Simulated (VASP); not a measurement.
Crystal: WSeS.

```xyz
6
Lattice="3.2035 0.0534 -0.0234 -1.5555 2.7510 0.0089 -0.0945 -0.0130 12.9204" Properties=species:S:1:pos:R:3 pbc="T T T"
W     0.0004    1.8263    3.3752
W     1.5485    0.9467    9.5471
Se   -0.0524    1.8131   11.2060
Se    1.6008    0.9578    1.5874
S     1.5735    0.8912    4.8604
S    -0.0631    1.8285    8.0379
```

```yaml
Program: VASP 6.6.1
Task: relaxation of cell and atoms
Functional: PBEsol
Potentials_or_basis: VASP PAW PBE potentials, release 64 (W_sv, Se, S)
Cutoff: 500 eV
k_mesh: 6 × 6 × 2
Occupations: fermi-dirac, width 0.05 eV
Spin: no spin polarisation
```

At the start: pressure 2.0 GPa; volume 19.16 Å³/atom.

Q: Where does the relaxation end?

A: Over 27 steps the energy falls by 24.8 meV/atom and the volume is 19.21 Å³/atom (+0.3 %); space group Cm (No. 8, to 0.1 Å) before, P-3m1 (No. 164, to 0.1 Å).

Step by step:
| step | energy change (eV) | largest force (eV/Å) | pressure (GPa) | volume (Å³) |
| --- | --- | --- | --- | --- |
| 1 | 0.0000 | 1.6038 | 1.99 | 114.94 |
| 2 | 0.0132 | 1.7317 | -4.59 | 118.89 |
| 3 | -0.1188 | 0.5339 | -1.61 | 116.81 |
| 4 | -0.1303 | 0.5243 | 2.10 | 114.46 |
| 5 | -0.1402 | 0.3183 | 0.54 | 115.40 |
| 6 | -0.1462 | 0.1717 | -0.18 | 115.77 |
| 7 | -0.1470 | 0.0760 | 0.00 | 115.67 |
| 8 | -0.1475 | 0.0401 | -0.06 | 115.70 |
| 9 | -0.1475 | 0.0434 | -0.06 | 115.70 |
| 10 | -0.1478 | 0.0349 | 0.07 | 115.61 |
| 11 | -0.1478 | 0.0373 | 0.11 | 115.58 |
| 12 | -0.1478 | 0.0261 | -0.10 | 115.69 |
| 13 | -0.1479 | 0.0163 | -0.03 | 115.66 |
| 14 | -0.1479 | 0.0150 | -0.01 | 115.63 |
| 15 | -0.1479 | 0.0385 | 0.02 | 115.60 |
| 16 | -0.1479 | 0.0302 | 0.01 | 115.61 |
| 17 | -0.1479 | 0.0285 | 0.01 | 115.60 |
| 18 | -0.1480 | 0.0244 | 0.01 | 115.57 |
| 19 | -0.1481 | 0.0196 | 0.02 | 115.52 |
| 20 | -0.1482 | 0.0303 | 0.03 | 115.40 |
| 21 | -0.1483 | 0.0262 | 0.02 | 115.40 |
| 22 | -0.1484 | 0.0142 | -0.02 | 115.38 |
| 23 | -0.1484 | 0.0515 | -0.09 | 115.34 |
| 24 | -0.1485 | 0.0276 | -0.05 | 115.36 |
| 25 | -0.1485 | 0.0198 | 0.00 | 115.31 |
| 26 | -0.1485 | 0.0173 | 0.03 | 115.28 |
| 27 | -0.1485 | 0.0075 | 0.01 | 115.28 |

Final structure:
```cif
data_structure
_symmetry_space_group_name_H-M 'P 1'
_symmetry_Int_Tables_number 1
_cell_length_a 3.2091
_cell_length_b 3.2091
_cell_length_c 12.9270
_cell_angle_alpha 89.968
_cell_angle_beta 90.030
_cell_angle_gamma 120.005
_cell_volume 115.28
loop_
_atom_site_label
_atom_site_type_symbol
_atom_site_fract_x
_atom_site_fract_y
_atom_site_fract_z
_atom_site_occupancy
W1 W 0.32751 0.65838 0.25787 1
W2 W 0.66061 0.32848 0.73942 1
Se1 Se 0.32735 0.66155 0.87179 1
Se2 Se 0.66059 0.32520 0.12553 1
S1 S 0.66087 0.32476 0.37656 1
S2 S 0.32704 0.66197 0.62074 1
```

Caveat: the PAW data sets were made with another functional, which shifts forces and pressure a little.

The PBEsol cell relaxation behind this (6 atoms in its input) took 38 min on one MPI rank of virtual AMD Turin. The command was `mpirun -np 1 vasp_std > vasp.out`. The host was shared with other jobs.
